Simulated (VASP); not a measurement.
A run of VASP 6.6.1:

The input INCAR:

```
PREC = Accurate ; ENCUT = 600
EDIFF = 1E-6 ; ISMEAR = 0
SIGMA = 0.15 ; LREAL = False
LASPH = True ; NELM = 120
ALGO = Normal ; ISIF = 2
LWAVE = False ; LCHARG = False
GGA = PE ; NBANDS = 29
GGA_COMPAT = False
```

The input KPOINTS:

```
regular mesh
0
Gamma
  3 3 2
```

The input POSCAR:

```
Na4IN
1.0
    3.2714400773     -4.2286932788      0.0000000000
    3.2714400773      4.2286932788      0.0000000000
    0.0000000000      0.0000000000      5.1965602942
Na I N
4 1 1
Direct
    0.7122748829      0.2877251171      0.0000000000
    0.1398700001      0.8601299999      0.5000000000
    0.8601299999      0.1398700001      0.5000000000
    0.2877251171      0.7122748829      0.0000000000
    0.5000000000      0.5000000000      0.5000000000
    0.0000000000      0.0000000000      0.0000000000
```

Potentials or basis: VASP PAW PBE potentials, release 64 (Na_pv, I, N).

Run with:

```console
$ cat potpaw_PBE.64/Na_pv/POTCAR potpaw_PBE.64/I/POTCAR potpaw_PBE.64/N/POTCAR > POTCAR
$ mpirun -np 1 vasp_std > vasp.out
```

Hardware: 1 thread of Intel Xeon 8481C (shared host).

Problem. How long does it take, and how much memory?

Solution. Run time: 42 s on 1 thread of Intel Xeon 8481C (shared host), peak memory 0.31 GiB. Counts: scf iterations 17, k points 8.
